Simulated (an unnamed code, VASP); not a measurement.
## One calculation of Sb, two programs

```
CELL_PARAMETERS angstrom
4.12043 0.00000 0.00000
-2.06022 3.56840 0.00000
0.00000 0.00000 27.10000
ATOMIC_POSITIONS crystal
Sb 0.33333 0.66667 0.25859
Sb 0.66667 0.33333 0.31890
```

Alike in both runs: functional PBE; k mesh 12 × 12 × 1; occupations gaussian, width 0.03 eV; no spin polarisation.

The unnamed code relaxed the structure, and its values are those at the end. VASP's run is a single point on that final structure, the one shown.

|  | VASP | unnamed code |
| --- | --- | --- |
| version | VASP 6.6.1 | unnamed code |
| potentials or method | VASP PAW PBE potentials, release 64 (Sb_d_GW) | scalar-relativistic, plane waves, PAW |
| plane-wave cutoff (eV) | 400 | 420 |
| valence electrons in the cell | 30 | 30 |

```tsv
	VASP	unnamed code	unnamed code less VASP
gap on the k mesh at the Fermi level (eV)	1.31	1.31	-0.002
least direct gap on the mesh (eV)	1.59	1.59	+0.002
```

The unnamed code's warnings: slab cell height set, structure snapped to symmetry.

Spin-orbit coupling is off throughout.

How long it took:

- unnamed code: 24 s of wall time on 2 threads of an AMD EPYC 7R43 (Zen 3), started by `dft run input.yaml --threads 2 --pin off --max-ram 5120MiB --backend cpu --events-out ev --progress --plain --runs-dir out`.

Each run was timed once on a host shared with other jobs, which can slow it. The unnamed code's time covers its whole relaxation, of 5 steps. The unnamed code was a development build. These times show the scale of the cost.
